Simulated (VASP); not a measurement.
# WS2 in VASP: single point with PBEsol

Aim: the single point of WS2 with PBEsol.

Everything below comes from runs of VASP 6.6.1. Logs are shortened: lines on timing, memory, paths and dates and some standing lists are left out, and cuts for length are marked.

**1. The cell of the first run**

The cell holds a sheet with vacuum, 3 atoms: a = 3.218 Å, b = 3.218 Å, c = 30.000 Å, α = 90.00°, β = 90.00°, γ = 120.00°.

**2. Single point, PBEsol**

INCAR

```
PREC = Accurate
ENCUT = 400
EDIFF = 1E-6
ISMEAR = 0
SIGMA = 0.02
LREAL = False
LASPH = True
NELM = 120
ALGO = Normal
ISIF = 2
LWAVE = False
LCHARG = True
LDIPOL = True
IDIPOL = 3
DIPOL = 0.5 0.5 0.352
GGA = PS
LELF = True
LVHAR = True
LVACPOTAV = True
NBANDS = 20
GGA_COMPAT = False
NELMDL = -8
```

KPOINTS

```
Automatic mesh
0
Gamma
  12 12 1
```

POSCAR

```
WS2
1.0
    3.2180000000      0.0000000000      0.0000000000
   -1.6090000000      2.7868697494      0.0000000000
    0.0000000000      0.0000000000     29.9999999966
S W
2 1
Direct
    0.6666666667      0.3333333333      0.3002943661
    0.6666666667      0.3333333333      0.4030389673
    0.3333333333      0.6666666667      0.3516666667
```

Potentials or basis: VASP PAW PBE potentials, release 64 (S, W_sv).

The run is started by

```
$ cat potpaw_PBE.64/S/POTCAR potpaw_PBE.64/W_sv/POTCAR > POTCAR
$ mpirun -np 1 vasp_std > vasp.out
```

OUTCAR:

```text
PREC = Accurate
   ENCUT = 400
   EDIFF = 1E-6
   ISMEAR = 0
   LREAL = False
   LASPH = True
   NELM = 120
   ISIF = 2
   GGA = PS
   NELMDL = -8

 ion  position               nearest neighbor table
   1  0.667  0.333  0.300-   3 2.41   3 2.41   3 2.41
   2  0.667  0.333  0.403-   3 2.41   3 2.41   3 2.41
   3  0.333  0.667  0.352-   1 2.41   2 2.41   1 2.41   2 2.41   1 2.41   2 2.41

  LATTYP: Found a hexagonal cell.
 ALAT       =     3.2180000000
 C/A-ratio  =     9.3225605956

  Lattice vectors:

 A1 = (   3.2180000000,   0.0000000000,   0.0000000000)
 A2 = (  -1.6090000000,   2.7868697494,   0.0000000000)
 A3 = (   0.0000000000,   0.0000000000,  29.9999999966)

Analysis of symmetry for initial positions (statically):
=====================================================================
 Subroutine PRICEL returns:
 Original cell was already a primitive cell.

 Routine SETGRP: Setting up the symmetry group for a
 hexagonal supercell.

 Subroutine GETGRP returns: Found 12 space group operations
 (whereof  6 operations were pure point group operations)
 out of a pool of 24 trial point group operations.

The static configuration has the point symmetry C_3v.
 The point group associated with its full space group is D_3h.

Analysis of symmetry for dynamics (positions and initial velocities):
=====================================================================
 Subroutine PRICEL returns:
 Original cell was already a primitive cell.

 Routine SETGRP: Setting up the symmetry group for a
 hexagonal supercell.

 Subroutine GETGRP returns: Found 12 space group operations
 (whereof  6 operations were pure point group operations)
 out of a pool of 24 trial point group operations.

The dynamic configuration has the point symmetry C_3v.
 The point group associated with its full space group is D_3h.

 Subroutine INISYM returns: Found 12 space group operations
 (whereof  6 operations are pure point group operations),
 and found     1 'primitive' translations

----------------------------------------------------------------------------------------

                                     Primitive cell

  volume of cell :     269.0444

  direct lattice vectors                    reciprocal lattice vectors
     3.218000000  0.000000000  0.000000000     0.310752020  0.179412762  0.000000000
    -1.609000000  2.786869749  0.000000000     0.000000000  0.358825525  0.000000000
     0.000000000  0.000000000 29.999999997     0.000000000  0.000000000  0.033333333

[... 83 lines left out ...]
   IBRION =     -1    ionic relax: 0-MD 1-quasi-New 2-CG
   NFREE  =      0    steps in history (QN), initial steepest desc. (CG)
   ISIF   =      2    stress and relaxation
   ISYM   =      2    0-nonsym 1-usesym 2-fastsym
   POTIM  = 0.5000    time-step for ionic-motion
   TEBEG  =    0.0;   TEEND  =   0.0 temperature during run
   PSTRESS=    0.0 pullay stress
   NELECT =      26.0000    total number of electrons
   NUPDOWN=      -1.0000    fix difference up-down
   EMIN   =  10.00;   EMAX   =-10.00  energy-range for DOS
   EFERMI =   0.00;   METHOD = LEGACY
   ISMEAR =     0;   SIGMA  =   0.02  broadening in eV -4-tet -1-fermi 0-gaus
   EFERMI_NEDOS =   21; number of points for ismear=-14 and -15
   IALGO  =     38    algorithm
   IMIX   =      4    mixing-type and parameters
     AMIX     =   0.40;   BMIX     =  1.00
     AMIX_MAG =   1.60;   BMIX_MAG =  1.00
  volume/ion in A,a.u.               =      89.68       605.20
  Fermi-wavevector in a.u.,A,eV,Ry     =   0.751262  1.419679  7.679050  0.564394
  Thomas-Fermi vector in A             =   1.848202
   LORBIT       =      0    0 simple, 1 ext, 2 COOP (PROOUT), +10 PAW based schemes
   GGA     = PS    functional components
   LHFCALC =     F    Hartree Fock is set to
   AEXX    =    0.0000 exact exchange contribution
   IVDW    =     0    specifies the selected vdW correction
   LEPSILON=     F    determine dielectric tensor
   LRPA    =     F    only Hartree local field effects (RPA)
 non-spin polarized calculation
 Gauss-broadening in eV      SIGMA  =   0.02
  energy-cutoff  :      400.00
  volume of cell :      269.04
 maximum number of plane-waves:      4921
 NGX is ok and might be reduce to    24

 dipolmoment           0.000000      0.000000     -0.000026 electrons x Angstroem

 number of electron      26.0000007 magnetization

 dipolmoment           0.000000      0.000000      0.000005 electrons x Angstroem

 Free energy of the ion-electron system (eV)
  ---------------------------------------------------
  ext. energy  EPLUGINS =         0.00000000
  ---------------------------------------------------
  free energy    TOTEN  =       -25.19887330 eV

  energy without entropy =      -25.19887330  energy(sigma->0) =      -25.19887330

 E-fermi :  -2.8654     XC(G=0):  -2.5633

 val. band max:       -3.1624529622   @ k =   0.0000   0.0000   0.0000
 cond. band min:      -1.7045610639   @ k =   0.3333   0.3333   0.0000
 fundamental gap:      1.4578918983
 Fermi energy:        -2.8653706589

 k-point     1 :       0.0000    0.0000    0.0000
  band No.  band energies     occupation
      1     -77.3010      2.00000
      2     -41.5227      2.00000
      3     -41.4084      2.00000
      4     -41.4084      2.00000
      5     -17.9952      2.00000
      6     -16.2712      2.00000
[... 426 lines left out ...]
     19       3.6638      0.00000
     20       6.0302      0.00000

------------------------ aborting loop because EDIFF is reached ----------------------------------------

  FORCE on cell =-STRESS in cart. coord.  units (eV):
  Direction    XX          YY          ZZ          XY          YZ          ZX
  --------------------------------------------------------------------------------------
  -------------------------------------------------------------------------------------
  Total       -2.1499905     -2.1499905      0.0429853      0.0000000     -0.0000000      0.0000000
  in kB      -12.8033363    -12.8033363      0.2559802      0.0000000     -0.0000000      0.0000000
  external PRESSURE =      -8.4502308 kB  Pullay stress =       0.0000000 kB

 VOLUME and BASIS-vectors are now :
 -----------------------------------------------------------------------------
  energy-cutoff  :      400.00
  volume of cell :      269.04
      direct lattice vectors                 reciprocal lattice vectors
     3.218000000  0.000000000  0.000000000     0.310752020  0.179412762  0.000000000
    -1.609000000  2.786869749  0.000000000     0.000000000  0.358825525  0.000000000
     0.000000000  0.000000000 29.999999997     0.000000000  0.000000000  0.033333333

 POSITION                                       TOTAL-FORCE (eV/Angst)
 -----------------------------------------------------------------------------------
      1.60900      0.92896      9.00883        -0.000000     -0.000000     -0.021593
      1.60900      0.92896     12.09117         0.000000     -0.000000      0.021593
     -0.00000      1.85791     10.55000         0.000000      0.000000      0.000000
 -----------------------------------------------------------------------------------
    total drift:                               -0.000000      0.000000      0.000215

  FREE ENERGIE OF THE ION-ELECTRON SYSTEM (eV)
  ---------------------------------------------------
  free  energy   TOTEN  =       -25.1988733015 eV

  energy  without entropy=      -25.1988733015  energy(sigma->0) =      -25.19887330

 vacuum level on the upper side and lower side of the slab         2.483         2.483
```

stdout:

```text
POSCAR found type information on POSCAR S W
 POSCAR found :  2 types and       3 ions
 scaLAPACK will be used
 -----------------------------------------------------------------------------
|                                                                             |
[... 23 lines left out ...]
|     field-free region was found. Please increase the size of  your cell     |
|     in the dimension of the dipole correction to obtain accurate            |
|     workfunction values.                                                    |
|                                                                             |
 -----------------------------------------------------------------------------
```

Run time: 3 min. Hardware: 1 thread of Intel Xeon 8481C, shared host; peak memory 0.34 GiB.

What came out:

| Item | Value |
| --- | --- |
| Free energy | -25.1989 eV |
| Largest force | 0.022 eV/Å |
| Band gap on the k mesh | 1.46 eV (least direct gap 1.63 eV) |

Forces in eV/Å, atoms in the order of the input:
```
S    0.000  0.000 -0.022
S    0.000  0.000  0.022
W    0.000  0.000  0.000
```

Caveat: the PAW data sets were made with another functional, which shifts forces and pressure a little; spin-orbit coupling is left out, which moves the levels of the heavy elements.
